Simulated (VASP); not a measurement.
# RuS2 (Pa-3) in VASP: single point with r2SCAN

Aim: the single point of RuS2 with r2SCAN.

All numbers are computed with VASP 6.6.1; they aren't measurements. Logs are shortened: lines on timing, memory, paths and dates and some standing lists are left out, and cuts for length are marked.

### 1 The cell of the first run

It takes space group Pa-3 (No. 205, cubic). The conventional cell has a = 6.630 Å, b = 6.630 Å, c = 6.630 Å, α = 90.00°, β = 90.00°, γ = 90.00°. Ru (site symmetry -3) has 6 S at 2.75 Å within 3.6 Å. Within 3.8 Å of S (site symmetry 3) lie 3 Ru at 2.75 Å and 7 S at 2.87 to 3.71 Å.

### 2 Single point, r2SCAN

POSCAR

```
RuS2
1.0
    6.6300510000      0.0000000000      0.0000000000
    0.0000000000      6.6300510000      0.0000000000
    0.0000000000      0.0000000000      6.6300510000
Ru S
4 8
Direct
    0.0000000000      0.0000000000      0.0000000000
    0.5000000000      0.0000000000      0.5000000000
    0.5000000000      0.5000000000      0.0000000000
    0.0000000000      0.5000000000      0.5000000000
    0.6250000000      0.6250000000      0.6250000000
    0.8750000000      0.3750000000      0.1250000000
    0.1250000000      0.8750000000      0.3750000000
    0.3750000000      0.1250000000      0.8750000000
    0.3750000000      0.3750000000      0.3750000000
    0.1250000000      0.6250000000      0.8750000000
    0.8750000000      0.1250000000      0.6250000000
    0.6250000000      0.8750000000      0.1250000000
```

INCAR.step1

```
ALGO = Normal
EDIFF = 1E-4
ENCUT = 520
GGA = PE
ISMEAR = -1
LASPH = T
LCHARG = F
LREAL = F
LWAVE = T
NBANDS = 64
NELM = 80
PREC = Accurate
SIGMA = 0.1
```

INCAR.step2

```
ALGO = Normal
EDIFF = 1E-6
ENCUT = 520
ISIF = 2
ISMEAR = -1
ISTART = 1
LASPH = T
LCHARG = F
LMIXTAU = T
LREAL = F
LWAVE = F
METAGGA = R2SCAN
NBANDS = 64
NELM = 80
PREC = Accurate
SIGMA = 0.1
```

KPOINTS

```
k-points
0
Gamma
  5 5 5
```

Potentials or basis: VASP PAW PBE potentials, release 64 (Ru_pv, S).

Started as:

```sh
cat potpaw_PBE.64/Ru_pv/POTCAR potpaw_PBE.64/S/POTCAR > POTCAR
cp INCAR.step1 INCAR
mpirun -np 1 vasp_std > vasp.out
cp INCAR.step2 INCAR
mpirun -np 1 vasp_std > vasp.out
```

OUTCAR:

```text
EDIFF = 1E-6
   ENCUT = 520
   ISIF = 2
   ISMEAR = -1
   ISTART = 1
   LASPH = T
   LREAL = F
   METAGGA = R2SCAN
   NELM = 80
   PREC = Accurate

 ion  position               nearest neighbor table
   1  0.000  0.000  0.000-   6 2.75   7 2.75   8 2.75  10 2.75  11 2.75  12 2.75
   2  0.500  0.000  0.500-   5 2.75   7 2.75   8 2.75   9 2.75  11 2.75  12 2.75
   3  0.500  0.500  0.000-   5 2.75   6 2.75   8 2.75   9 2.75  10 2.75  12 2.75
   4  0.000  0.500  0.500-   5 2.75   6 2.75   7 2.75   9 2.75  10 2.75  11 2.75
   5  0.625  0.625  0.625-   2 2.75   3 2.75   4 2.75
   6  0.875  0.375  0.125-   1 2.75   3 2.75   4 2.75
   7  0.125  0.875  0.375-   1 2.75   2 2.75   4 2.75
   8  0.375  0.125  0.875-   1 2.75   2 2.75   3 2.75
   9  0.375  0.375  0.375-   2 2.75   3 2.75   4 2.75
  10  0.125  0.625  0.875-   1 2.75   3 2.75   4 2.75
  11  0.875  0.125  0.625-   1 2.75   2 2.75   4 2.75
  12  0.625  0.875  0.125-   1 2.75   2 2.75   3 2.75

  LATTYP: Found a simple cubic cell.
 ALAT       =     6.6300510000

  Lattice vectors:

 A1 = (   6.6300510000,   0.0000000000,   0.0000000000)
 A2 = (   0.0000000000,   6.6300510000,   0.0000000000)
 A3 = (   0.0000000000,   0.0000000000,   6.6300510000)

Analysis of symmetry for initial positions (statically):
=====================================================================
 Subroutine PRICEL returns:
 Original cell was already a primitive cell.

 Routine SETGRP: Setting up the symmetry group for a
 simple cubic supercell.

 Subroutine GETGRP returns: Found 24 space group operations
 (whereof  6 operations were pure point group operations)
 out of a pool of 48 trial point group operations.

The static configuration has the point symmetry S_6 .
 The point group associated with its full space group is T_h .

Analysis of symmetry for dynamics (positions and initial velocities):
=====================================================================
 Subroutine PRICEL returns:
 Original cell was already a primitive cell.

 Routine SETGRP: Setting up the symmetry group for a
 simple cubic supercell.

 Subroutine GETGRP returns: Found 24 space group operations
 (whereof  6 operations were pure point group operations)
 out of a pool of 48 trial point group operations.

The dynamic configuration has the point symmetry S_6 .
 The point group associated with its full space group is T_h .

[... 113 lines left out ...]
   TEBEG  =    0.0;   TEEND  =   0.0 temperature during run
   PSTRESS=    0.0 pullay stress
   NELECT =     104.0000    total number of electrons
   NUPDOWN=      -1.0000    fix difference up-down
   EMIN   =  10.00;   EMAX   =-10.00  energy-range for DOS
   EFERMI =   0.00;   METHOD = LEGACY
   ISMEAR =    -1;   SIGMA  =   0.10  broadening in eV -4-tet -1-fermi 0-gaus
   EFERMI_NEDOS =   21; number of points for ismear=-14 and -15
   IALGO  =     38    algorithm
   IMIX   =      4    mixing-type and parameters
     AMIX     =   0.40;   BMIX     =  1.00
     AMIX_MAG =   1.60;   BMIX_MAG =  1.00
  volume/ion in A,a.u.               =      24.29       163.90
  Fermi-wavevector in a.u.,A,eV,Ry     =   1.161188  2.194326 18.345507  1.348357
  Thomas-Fermi vector in A             =   2.297762
   LORBIT       =      0    0 simple, 1 ext, 2 COOP (PROOUT), +10 PAW based schemes
   METAGGA = R2SCAN    functional components
   LHFCALC =     F    Hartree Fock is set to
   AEXX    =    0.0000 exact exchange contribution
   IVDW    =     0    specifies the selected vdW correction
   LEPSILON=     F    determine dielectric tensor
   LRPA    =     F    only Hartree local field effects (RPA)
 non-spin polarized calculation
  energy-cutoff  :      520.00
  volume of cell :      291.44
 maximum number of plane-waves:      7863
 NGX is ok and might be reduce to    50

 number of electron     103.9999972 magnetization

 Free energy of the ion-electron system (eV)
  ---------------------------------------------------
  ext. energy  EPLUGINS =         0.00000000
  ---------------------------------------------------
  free energy    TOTEN  =      -158.48299398 eV

  energy without entropy =     -158.36060453  energy(sigma->0) =     -158.42179925

 E-fermi :   3.0353     XC(G=0): -10.0038

 val. band max:        2.7949632634   @ k =   0.0000   0.0000   0.0000
 cond. band min:       3.0553886275   @ k =   0.2000   0.0000   0.0000
 fundamental gap:      0.2604253641
 Fermi energy:         3.0353299486

 k-point     1 :       0.0000    0.0000    0.0000
  band No.  band energies     occupation
      1     -40.5404      2.00000
      2     -40.5404      2.00000
      3     -40.5404      2.00000
      4     -40.5397      2.00000
      5     -40.5397      2.00000
      6     -40.5394      2.00000
[... 726 lines left out ...]
     63       5.1037      0.00000
     64       5.1037      0.00000

------------------------ aborting loop because EDIFF is reached ----------------------------------------

  FORCE on cell =-STRESS in cart. coord.  units (eV):
  Direction    XX          YY          ZZ          XY          YZ          ZX
  --------------------------------------------------------------------------------------
  -------------------------------------------------------------------------------------
  Total      -48.5311687    -48.5311687    -48.5311687      0.0000000     -0.0000000     -0.0000000
  in kB     -266.7968670   -266.7968670   -266.7968670      0.0000000     -0.0000000     -0.0000000
  external PRESSURE =    -266.7968670 kB  Pullay stress =       0.0000000 kB

 VOLUME and BASIS-vectors are now :
 -----------------------------------------------------------------------------
  energy-cutoff  :      520.00
  volume of cell :      291.44
      direct lattice vectors                 reciprocal lattice vectors
     6.630051000  0.000000000  0.000000000     0.150828402  0.000000000  0.000000000
     0.000000000  6.630051000  0.000000000     0.000000000  0.150828402  0.000000000
     0.000000000  0.000000000  6.630051000     0.000000000  0.000000000  0.150828402

 POSITION                                       TOTAL-FORCE (eV/Angst)
 -----------------------------------------------------------------------------------
      0.00000      0.00000      0.00000         0.000000      0.000000      0.000000
      3.31503      0.00000      3.31503         0.000000      0.000000      0.000000
      3.31503      3.31503      0.00000         0.000000      0.000000      0.000000
      0.00000      3.31503      3.31503         0.000000      0.000000      0.000000
      4.14378      4.14378      4.14378        -0.188222     -0.188222     -0.188222
      5.80129      2.48627      0.82876         0.188222      0.188222     -0.188222
      0.82876      5.80129      2.48627        -0.188222      0.188222      0.188222
      2.48627      0.82876      5.80129         0.188222     -0.188222      0.188222
      2.48627      2.48627      2.48627         0.188222      0.188222      0.188222
      0.82876      4.14378      5.80129        -0.188222     -0.188222      0.188222
      5.80129      0.82876      4.14378         0.188222     -0.188222     -0.188222
      4.14378      5.80129      0.82876        -0.188222      0.188222     -0.188222
 -----------------------------------------------------------------------------------
    total drift:                               -0.000000      0.000000      0.000000

  FREE ENERGIE OF THE ION-ELECTRON SYSTEM (eV)
  ---------------------------------------------------
  free  energy   TOTEN  =      -158.4829939751 eV

  energy  without entropy=     -158.3606045253  energy(sigma->0) =     -158.42179925
```

OUTCAR.step1:

```text
EDIFF = 1E-4
   ENCUT = 520
   GGA = PE
   ISMEAR = -1
   LASPH = T
[... 982 lines left out ...]
      2.48627      2.48627      2.48627         0.096450      0.096450      0.096450
      0.82876      4.14378      5.80129        -0.096450     -0.096450      0.096450
      5.80129      0.82876      4.14378         0.096450     -0.096450     -0.096450
      4.14378      5.80129      0.82876        -0.096450      0.096450     -0.096450
 -----------------------------------------------------------------------------------
    total drift:                               -0.000000      0.000000      0.000000

  FREE ENERGIE OF THE ION-ELECTRON SYSTEM (eV)
  ---------------------------------------------------
  free  energy   TOTEN  =       -62.3097285066 eV

  energy  without entropy=      -62.0979305714  energy(sigma->0) =      -62.20382954
```

Run time: 10 min. Hardware: 1 thread of Intel Xeon Platinum 8259CL at 2.50GHz (Skylake/Cascade Lake), shared host; peak memory 0.44 GiB.

What came out:

| Property | Result |
| --- | --- |
| Free energy | -158.4830 eV |
| Pressure | -26.7 GPa |
| Band gap on the k mesh | 0.04 eV (least direct gap 0.11 eV) |

Caveat: the cell stands under tension; the smearing spreads over this small gap; the PAW data sets were made with another functional, which shifts forces and pressure a little; an odd mesh through Γ misses points on the zone boundary, where band edges can lie.

The gap in the log of VASP goes by the Fermi energy; the results here count the filled bands.